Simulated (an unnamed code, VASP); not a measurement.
# One calculation of PbO2, two programs

File INCAR:

```
SYSTEM = PbO2
PREC = Accurate
ENCUT = 520
EDIFF = 1E-6
ISMEAR = 0
SIGMA = 0.1
LREAL = .FALSE.
LASPH = .TRUE.
NELM = 80
ALGO = Normal
ISIF = 2
LWAVE = .FALSE.
LCHARG = .TRUE.
GGA = PS
LELF = .TRUE.
LVHAR = .TRUE.
NBANDS = 20
```

Contents of KPOINTS:

```
Automatic mesh
0
G
  14 14 14
  0 0 0
```

File POSCAR:

```
PbO2
1.0
    0.0000000000      2.6741885023      2.6741885023
    2.6741885023      0.0000000000      2.6741885023
    2.6741885023      2.6741885023      0.0000000000
Pb O
1 2
Direct
    0.0000000000      0.0000000000      0.0000000000
    0.2500000000      0.2500000000      0.2500000000
    0.7500000000      0.7500000000      0.7500000000
```

Input for the unnamed code:

```yaml
crystal:
  lattice:
    - [0.0, 2.6741885023, 2.6741885023]
    - [2.6741885023, 0.0, 2.6741885023]
    - [2.6741885023, 2.6741885023, 0.0]
  atoms:
    - { symbol: Pb, position: [0.0, 0.0, 0.0] }
    - { symbol: O, position: [0.25, 0.25, 0.25] }
    - { symbol: O, position: [0.75, 0.75, 0.75] }
basis:
  ecutwfc: 420
kpoints:
  mp_grid: { grid: [14, 14, 14] }
hamiltonian:
  xc: pbesol
scf:
  occupations: { method: gaussian, width: 0.1 }
output:
  forces: true
  stress: true
  eigenvalues: true
  populations: true
```

Alike in both runs: task single point; functional PBEsol; k mesh 14 × 14 × 14; occupations gaussian, width 0.1 eV; no spin polarisation.

```csv
,VASP,unnamed code
version,VASP 6.6.1,unnamed code
potentials or method,"VASP PAW PBE potentials, release 64 (Pb_d, O)","scalar-relativistic, plane waves, PAW"
plane-wave cutoff (eV),520,420
valence electrons in the cell,26,26
```

```tsv
	VASP	unnamed code	unnamed code less VASP
gap on the k mesh at the Fermi level (eV)	none	none	-
pressure (GPa)	-1.4	-1.6	-0.24
```

VASP's potentials were made for PBE, not for PBEsol. A gap of «none» marks a metal or a gap that the smearing closes. With one functional, cell and mesh, what is left measures potentials, basis and numerics.

Neither program's run includes spin-orbit coupling.

Cost of the runs:

|  | unnamed code | VASP |
| --- | --- | --- |
| wall time | 4.6 s | not given |
| run on | 1 thread | 1 core |
| processor | not recorded | Intel Xeon 6975P-C (Granite Rapids) |
| launch command | `dft run input.yaml --threads 1 --pin off --max-ram 1331MiB --backend cpu --events-out ev --progress --plain --runs-dir out` | `mpirun -np 1 vasp_std > vasp.out` |

Each time is that of a single run on a shared host, so it is rough. A time includes anything else that the run computed. The unnamed code was a development build. These times show the scale of the cost.
